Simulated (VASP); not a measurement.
Input of a VASP 6.6.1 run:

Contents of INCAR:

```
SYSTEM = Cr
  PREC = Accurate
  ENCUT = 520
  EDIFF = 1E-6
  ISMEAR = 0
  SIGMA = 0.15
  LREAL = .FALSE.
  LASPH = .TRUE.
  NELM = 100
  ALGO = Fast
  ISIF = 2
  LWAVE = .FALSE.
  LCHARG = .FALSE.
  GGA = PE
  NBANDS = 12
```

The input KPOINTS:

```
Automatic mesh
0
G
  26 26 26
  0 0 0
```

The input POSCAR:

```
Cr
1.0
   -1.4617051946      1.4617051946      1.4032369868
    1.4617051946     -1.4617051946      1.4032369868
    1.4617051946      1.4617051946     -1.4032369868
Cr
1
Direct
    0.0000000000      0.0000000000      0.0000000000
```

Potentials or basis: VASP PAW PBE potentials, release 64 (Cr_pv).

Run with:

```console
$ cat potpaw_PBE.64/Cr_pv/POTCAR > POTCAR
$ mpirun -np 1 vasp_std > vasp.out
```

Q: Predict the pressure.

A: -9.1 GPa.

Q: What does it give for the band gap on the k mesh?

A: Zero (band 6 reaches 12.74 eV, above the bottom of band 7 at 9.64 eV).

Stress tensor (GPa, compression positive):
```
-13.43   0.00   0.00
  0.00 -13.43   0.00
  0.00   0.00  -0.37
```

Caveat: the run has no spin polarisation. Spin polarisation is off, so any magnetic state and its effect on volume and gap are missing.

Cost: the PBE single point behind this took 94 s of wall time on one MPI rank of Intel Xeon Platinum 8488C (Sapphire Rapids). The host was shared with other jobs, which can slow a run.
